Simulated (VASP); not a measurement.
# B16P16H (a cell with a defect) in VASP: further runs, part 2 of 2

VASP 6.6.1.

## (3) Single point, PBE

The input, INCAR:

```
ALGO = Normal
EDIFF = 1E-6
ENCUT = 420
GGA = PE
GGA_COMPAT = F
ISIF = 2
ISMEAR = -1
LASPH = T
LCHARG = T
LELF = T
LREAL = Auto
LVHAR = T
LWAVE = F
NBANDS = 86
NELECT = 128.0
NELM = 120
PREC = Accurate
SIGMA = 0.01
```

The input, KPOINTS:

```
k-points
0
Gamma
  1 1 1
```

The input, POSCAR:

```
B16P16H
1.0
   -4.5480984000      4.5480984000     -4.5480984000
    4.5480984000      4.5480984000      4.5480984000
    4.5480984000     -4.5480984000     -4.5480984000
B P H
16 16 1
Direct
   -0.0015753229     -0.0004818152      0.0000931346
   -0.0015511181      0.2500979030      0.7495858231
    0.0013700681      0.5000729055      0.5003824335
    0.0013347257      0.7503306125      0.2500488904
    0.2576831936      0.0008460774      0.7508992123
    0.2484145440      0.2495294548      0.5000673997
    0.3213878554      0.5000675730      0.2500781182
    0.2484096693      0.7500010979     -0.0004958222
    0.4989566810      0.0005677085      0.5006171772
    0.5020540295      0.2443506241      0.2500690651
    0.5020340081      0.5000453902     -0.0055751642
    0.4989696089      0.7506185610      0.7506186324
    0.7568591780     -0.0007722762      0.2500703095
    0.7510667484      0.2497815378     -0.0001794600
    0.7568621775      0.5000787894      0.7493011825
    0.7577366299      0.7557378359      0.5057584241
    0.0059652300      0.0053704222      0.7553839947
   -0.0030559894      0.2507116132      0.5007757783
   -0.0229265598      0.5000617400      0.2500742906
   -0.0031248418      0.7507226766      0.0006691478
    0.2462867123      0.0001282670      0.4994741191
    0.2438675513      0.2405016873      0.2500661008
    0.2439149435      0.5000830524     -0.0094940117
    0.2463208531      0.7494553868      0.7501628641
    0.5006316548     -0.0053105568      0.2500098666
    0.4955329891      0.2507115245      0.0007306921
    0.5006268460      0.5000909140      0.7448205346
    0.5034466118      0.7596295946      0.5096428155
    0.7462251587      0.0000105434     -0.0005615042
    0.7462526101      0.2494252913      0.7500720571
    0.7449065619      0.5000855921      0.4994537103
    0.7448453287      0.7494009814      0.2500452539
    0.4775798956      0.5000870523      0.2500331233
```

Potentials or basis: VASP PAW PBE potentials, release 64 (B, P, H).

On the command line:

```
cat potpaw_PBE.64/B/POTCAR potpaw_PBE.64/P/POTCAR potpaw_PBE.64/H/POTCAR > POTCAR
mpirun -np 1 vasp_gam > vasp.out
```

OUTCAR:

```text
EDIFF = 1E-6
   ENCUT = 420
   GGA = PE
   ISIF = 2
   ISMEAR = -1
   LASPH = T
   LREAL = Auto
   NELECT = 128.0
   NELM = 120
   PREC = Accurate

 ion  position               nearest neighbor table
   1  0.998  1.000  0.000-  22 1.93  20 1.96  17 1.96  29 1.99
   2  0.998  0.250  0.750-  23 1.93  18 1.96  17 1.96  30 1.99
   3  0.001  0.500  0.500-  19 1.92  18 1.95  24 1.95  31 2.02
   4  0.001  0.750  0.250-  19 1.92  20 1.95  21 1.95  32 2.02
   5  0.258  0.001  0.751-  26 1.94  24 1.95  21 1.95  17 2.01
   6  0.248  0.250  0.500-  22 1.93  21 1.96  27 1.96  18 1.99
[... 10 lines left out ...]
  17  0.006  0.005  0.755-  16 1.96   2 1.96   1 1.96   5 2.01
  18  0.997  0.251  0.501-  13 1.95   3 1.95   2 1.96   6 1.99
  19  0.977  0.500  0.250-  14 1.92   4 1.92   3 1.92
  20  0.997  0.751  0.001-  15 1.95   4 1.95   1 1.96   8 1.99
  21  0.246  0.000  0.499-   5 1.95   4 1.95   6 1.96   9 1.99
  22  0.244  0.241  0.250-   7 1.93   1 1.93   6 1.93  10 2.02
  23  0.244  0.500  0.991-   7 1.93   8 1.93   2 1.93  11 2.02
  24  0.246  0.749  0.750-   5 1.95   3 1.95   8 1.96  12 1.99
  25  0.501  0.995  0.250-  10 1.96   8 1.96   9 1.96  13 2.01
  26  0.496  0.251  0.001-   5 1.94  11 1.97  10 1.97  14 2.02
  27  0.501  0.500  0.745-  11 1.96  12 1.96   6 1.96  15 2.01
  28  0.503  0.760  0.510-   7 1.93   9 1.93  12 1.93  16 2.02
  29  0.746  0.000  0.999-  13 1.95  14 1.95  12 1.96   1 1.99
  30  0.746  0.249  0.750-  15 1.95  14 1.95   9 1.96   2 1.99
  31  0.745  0.500  0.499-  15 1.94  16 1.97  10 1.97   3 2.02
  32  0.745  0.749  0.250-  13 1.94  11 1.97  16 1.97   4 2.02
  33  0.478  0.500  0.250-   7 1.23

  LATTYP: Found a body centered cubic cell.
 ALAT       =     9.0961968000

  Lattice vectors:

 A1 = (  -4.5480984000,   4.5480984000,  -4.5480984000)
 A2 = (   4.5480984000,   4.5480984000,   4.5480984000)
 A3 = (   4.5480984000,  -4.5480984000,  -4.5480984000)

Analysis of symmetry for initial positions (statically):
[... 185 lines left out ...]
  Fermi-wavevector in a.u.,A,eV,Ry     =   1.142777  2.159536 17.768395  1.305940
  Thomas-Fermi vector in A             =   2.279474
   LORBIT       =      0    0 simple, 1 ext, 2 COOP (PROOUT), +10 PAW based schemes
   GGA     = PE    functional components
   LHFCALC =     F    Hartree Fock is set to
   AEXX    =    0.0000 exact exchange contribution
   IVDW    =     0    specifies the selected vdW correction
   LEPSILON=     F    determine dielectric tensor
   LRPA    =     F    only Hartree local field effects (RPA)
 non-spin polarized calculation
  energy-cutoff  :      420.00
  volume of cell :      376.31
 maximum number of plane-waves:      3698
 NGX is ok and might be reduce to    54
   NGX = 27   NGY = 27   NGZ = 27

 number of electron     127.9999995 magnetization

 Free energy of the ion-electron system (eV)
  ---------------------------------------------------
  ext. energy  EPLUGINS =         0.00000000
  ---------------------------------------------------
  free energy    TOTEN  =      -211.22539953 eV

  energy without entropy =     -211.22539953  energy(sigma->0) =     -211.22539953

 E-fermi :   7.4596     XC(G=0): -10.8670

 val. band max:        7.1572199259   @ k =   0.0000   0.0000   0.0000
 cond. band min:       8.1848551713   @ k =   0.0000   0.0000   0.0000
 fundamental gap:      1.0276352454
 Fermi energy:         7.4596196200

 k-point     1 :       0.0000    0.0000    0.0000
  band No.  band energies     occupation
      1      -8.0840      2.00000
      2      -5.6614      2.00000
      3      -5.4025      2.00000
      4      -5.3140      2.00000
      5      -5.3135      2.00000
      6      -5.2869      2.00000
[... 68 lines left out ...]
     75      11.0413      0.00000
     76      11.0415      0.00000
 [bands above 76 left out]

------------------------ aborting loop because EDIFF is reached ----------------------------------------

  FORCE on cell =-STRESS in cart. coord.  units (eV):
  Direction    XX          YY          ZZ          XY          YZ          ZX
  --------------------------------------------------------------------------------------
  -------------------------------------------------------------------------------------
  Total       -3.3262587     -3.3311261     -3.3221099      2.8784091      2.8709661     -2.8533898
  in kB      -14.1617542    -14.1824775    -14.1440906     12.2550068     12.2233177    -12.1484856
  external PRESSURE =     -14.1627741 kB  Pullay stress =       0.0000000 kB

 VOLUME and BASIS-vectors are now :
 -----------------------------------------------------------------------------
  energy-cutoff  :      420.00
  volume of cell :      376.31
      direct lattice vectors                 reciprocal lattice vectors
    -4.548098400  4.548098400 -4.548098400     0.000000000  0.109936056 -0.109936056
     4.548098400  4.548098400  4.548098400     0.109936056  0.109936056  0.000000000
     4.548098400 -4.548098400 -4.548098400     0.109936056  0.000000000 -0.109936056

 POSITION                                       TOTAL-FORCE (eV/Angst)
 -----------------------------------------------------------------------------------
      0.00540      9.08642      0.00455         0.008355     -0.002121     -0.013421
      0.00562      2.26932     -6.81276         0.004146      0.017201      0.004213
      4.54394      0.00482     -0.00764         0.004252     -0.002245     -0.002983
      4.54375      2.28140      2.26926         0.007610      0.003241      0.002966
      2.24704     -2.23935     -4.58328         0.003161      0.011769     -0.006523
      2.27943     -0.00966     -2.26929        -0.016094     -0.001067      0.005186
[... 25 lines left out ...]
      1.15795      5.65875     -1.11651         0.006187     -0.004660     -0.002189
      1.23954      3.30935     -1.03481        -0.025000      0.023705     -0.027489
 -----------------------------------------------------------------------------------
    total drift:                                0.001037     -0.000647      0.000911

  FREE ENERGIE OF THE ION-ELECTRON SYSTEM (eV)
  ---------------------------------------------------
  free  energy   TOTEN  =      -211.2253995284 eV

  energy  without entropy=     -211.2253995284  energy(sigma->0) =     -211.22539953
```

stdout:

```text
POSCAR found type information on POSCAR B P H
 POSCAR found :  3 types and      33 ions
 scaLAPACK will be used
 LDA part: xc-table for (Slater+PW92), standard interpolation
 POSCAR, INCAR and KPOINTS ok, starting setup
 FFT: planning ... GRIDC
 FFT: planning ... GRID_SOFT
 FFT: planning ... GRID
 WAVECAR not read
 entering main loop
 the old and the new charge density differ
 old charge density:   129.00000 new  128.00000
    0.292E+01
```

Wall time 100 s (1 thread of AMD EPYC 7R13, shared host); peak memory 0.34 GiB.

Results:

| Quantity | Value |
| --- | --- |
| Free energy | -211.2254 eV |
| Largest force | 0.044 eV/Å |

Forces in eV/Å, atoms in the order of the input:
```
B    0.008 -0.002 -0.013
B    0.004  0.017  0.004
B    0.004 -0.002 -0.003
B    0.008  0.003  0.003
B    0.003  0.012 -0.007
B   -0.016 -0.001  0.005
B    0.008 -0.008  0.009
B   -0.012 -0.006  0.006
B    0.005 -0.003 -0.014
B    0.002  0.019  0.000
B   -0.002  0.004 -0.016
B    0.003  0.016  0.006
B   -0.006  0.002 -0.011
B   -0.004 -0.005  0.005
B   -0.010  0.008  0.005
B   -0.018  0.002  0.001
P   -0.002 -0.011  0.009
P    0.013 -0.007  0.003
P    0.014 -0.012  0.011
P    0.015  0.002 -0.005
P   -0.004 -0.001  0.016
P   -0.008 -0.001 -0.011
P   -0.006 -0.001  0.000
P   -0.003 -0.015  0.005
P    0.019  0.002  0.006
P    0.004 -0.008  0.004
P    0.002 -0.007 -0.003
P    0.002  0.006 -0.010
P   -0.003  0.004  0.017
P   -0.005 -0.016  0.003
P    0.003 -0.010  0.006
P    0.006 -0.005 -0.002
H   -0.025  0.024 -0.027
```

Levels at points of the mesh, in eV from the Fermi level:
```csv
k point,band 61,band 62,band 63,band 64,band 65,band 66,band 67,band 68
"(0.00, 0.00, 0.00)",-1.74,-0.78,-0.30,-0.30,0.73,1.23,1.29,1.29
```

Caveat: the k points lie up to 0.98 Å⁻¹ apart; the cell carries a net charge on a neutralising background, which shifts energy and pressure; the cell is charged against a uniform background, so pressure and absolute levels hang on convention.

## (4) Single point, PBE

The input, INCAR:

```
  PREC = Accurate
  ENCUT = 420
  EDIFF = 1E-6
  ISMEAR = -1
  SIGMA = 0.01
  LREAL = Auto
  LASPH = True
  NELM = 120
  ALGO = Normal
  ISIF = 2
  LWAVE = False
  LCHARG = True
  GGA = PE
  LELF = True
  LVHAR = True
  NBANDS = 86
  NELECT = 128.0
  GGA_COMPAT = False
```

The input, KPOINTS:

```
Automatic mesh
0
Gamma
  1 1 1
```

The input, POSCAR:

```
B16P16H
1.0
   -4.5480984000      4.5480984000     -4.5480984000
    4.5480984000      4.5480984000      4.5480984000
    4.5480984000     -4.5480984000     -4.5480984000
B P H
16 16 1
Direct
    0.0013603488      0.0006343310      0.0004507378
   -0.0015175573      0.2498055011      0.7505833647
   -0.0014783101      0.5003967153      0.5000107298
    0.0013316554      0.7502737848      0.2508055894
    0.2483675375      0.0001214793      0.7498809832
    0.2576961615      0.2510503071      0.5012705970
    0.2483688568      0.4996594841      0.2503293464
    0.3218269200      0.7502808207      0.0004919639
    0.4989651279      0.0008586006      0.5009336429
    0.4989577622      0.2507341310      0.2510632795
    0.5022384740      0.4947387462      0.0004862472
    0.5022477086      0.7502525671      0.7449573870
    0.7577913222      0.0058040741      0.2559902838
    0.7569050177      0.2495030670      0.0004854776
    0.7509584665      0.4998892504      0.7500911810
    0.7568724766      0.7502631210      0.4996653107
   -0.0031273510      0.0009962405      0.7511168844
    0.0058038542      0.2554479692      0.5056629821
   -0.0030953596      0.5009517824      0.2512318115
   -0.0231616581      0.7502471802      0.0004490888
    0.2462056450     -0.0004218246      0.5005419408
    0.2462060847      0.2503301160      0.2498163848
    0.2440104418      0.4907138773      0.0004640401
    0.2440385854      0.7502450914      0.7409490085
    0.5035972836      0.0098067359      0.2600302139
    0.5005918518      0.2450483481      0.0004562346
    0.4954238677      0.5007874280      0.7510305846
    0.5005838264      0.7502614719      0.4952783124
    0.7448968123     -0.0002789078      0.0004668984
    0.7461410685      0.2501760956      0.7497426837
    0.7461498634      0.4995269012      0.5004066095
    0.7448725164      0.7502586136      0.2499348959
    0.4780661738      0.7502412437      0.0004030256
```

On the command line:

```
cat potpaw_PBE.64/B/POTCAR potpaw_PBE.64/P/POTCAR potpaw_PBE.64/H/POTCAR > POTCAR
mpirun -np 1 vasp_gam > vasp.out
```

Run time: 89 s. Hardware: 1 thread of AMD EPYC 7R13, shared host; peak memory 0.34 GiB.

Results (log left out):

* Free energy: -211.2256 eV
* Largest force: 0.026 eV/Å

Forces on the atoms (eV/Å):
```
B    0.003 -0.009  0.001
B   -0.003 -0.001 -0.002
B    0.000 -0.002  0.001
B    0.004 -0.005  0.004
B   -0.002  0.001  0.000
B    0.004 -0.004  0.002
B    0.002 -0.001 -0.003
B    0.011 -0.014  0.011
B    0.001 -0.001 -0.003
B   -0.002  0.001 -0.002
B   -0.002 -0.003 -0.001
B   -0.001  0.002  0.003
B    0.001 -0.002 -0.002
B    0.001 -0.006  0.000
B    0.007 -0.004  0.001
B    0.002 -0.003  0.001
P    0.001 -0.001 -0.005
P    0.005  0.005 -0.003
P    0.000  0.006  0.005
P    0.006 -0.003  0.006
P   -0.005  0.001  0.003
P   -0.007  0.000  0.001
P   -0.001  0.002 -0.001
P    0.000  0.003  0.003
P    0.001  0.003  0.003
P   -0.001 -0.005 -0.006
P    0.005  0.009 -0.004
P   -0.006  0.004  0.003
P   -0.005 -0.004 -0.005
P    0.003  0.007  0.004
P    0.001  0.000 -0.004
P   -0.006  0.008  0.005
H   -0.014  0.015 -0.017
```

Levels at points of the mesh, in eV from the Fermi level:
| k point | band 62 | band 63 | band 64 | band 65 | band 66 | band 67 |
| --- | --- | --- | --- | --- | --- | --- |
| (0.00, 0.00, 0.00) | -0.78 | -0.31 | -0.31 | 0.72 | 1.22 | 1.28 |

Caveat: the k points lie up to 0.98 Å⁻¹ apart; the cell carries a net charge on a neutralising background, which shifts energy and pressure; the cell is charged against a uniform background, so pressure and absolute levels hang on convention.
